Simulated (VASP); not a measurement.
Set up this calculation in VASP 6.6.1, as the native input.

```
Task                   : single point
Functional             : PBEsol
Potentials or basis    : VASP PAW PBE potentials, release 64 (Zr_sv, H)
Cutoff                 : 520 eV
k mesh                 : 14 × 14 × 10
Occupations            : gaussian, width 0.15 eV
Spin                   : no spin polarisation
Dipole correction      : no
Further INCAR settings : ALGO = Normal; EDIFF = 1e-06; NBANDS = 21
```

The structure of ZrH lies in POSCAR:

```
ZrH
1.0
    3.2427916985      0.0000000000      0.0000000000
    0.0000000000      3.2427916985      0.0000000000
    0.0000000000      0.0000000000      4.9480000000
Zr H
2 2
Direct
    0.0000000000      0.5000000000      0.0000000000
    0.5000000000      0.0000000000      0.5000000000
   -0.0327082425     -0.0327082425      0.7500000000
    0.0000000000      0.0000000000      0.2500000000
```

This cell differs from its parent crystal: atom 3 (H) moved by (-0.150, +0.000) A along [1 1 0] and z.

The input as run:

INCAR

```
ALGO = Normal ; EDIFF = 1E-6
ENCUT = 520 ; GGA = PS
ISIF = 2 ; ISMEAR = 0
LASPH = T ; LCHARG = T
LELF = T ; LREAL = F
LVHAR = T ; LWAVE = F
NBANDS = 21 ; NELM = 60
PREC = Accurate ; SIGMA = 0.15
```

KPOINTS

```
k-points
0
Gamma
  14 14 10
```

Potentials or basis: VASP PAW PBE potentials, release 64 (Zr_sv, H).

The run is started by

```console
$ cat potpaw_PBE.64/Zr_sv/POTCAR potpaw_PBE.64/H/POTCAR > POTCAR
$ mpirun -np 1 vasp_std > vasp.out
```

It gave:

```json
{"Pressure": "-2.2 GPa", "Largest force": "0.793 eV/Å", "Band gap on the k mesh": "zero (bands 13 and 14 overlap by 1.00 eV)"}
```

Caveat: the cell differs from its parent crystal (atom 3 (H) moved by (-0.150, +0.000) A along [1 1 0] and z); the PAW data sets were made with another functional, which shifts forces and pressure a little.

It took 4.3 min on 1 thread of Intel(R) Xeon(R) Platinum 8488C (Sapphire Rapids), on a shared host, peak memory 0.54 GiB.
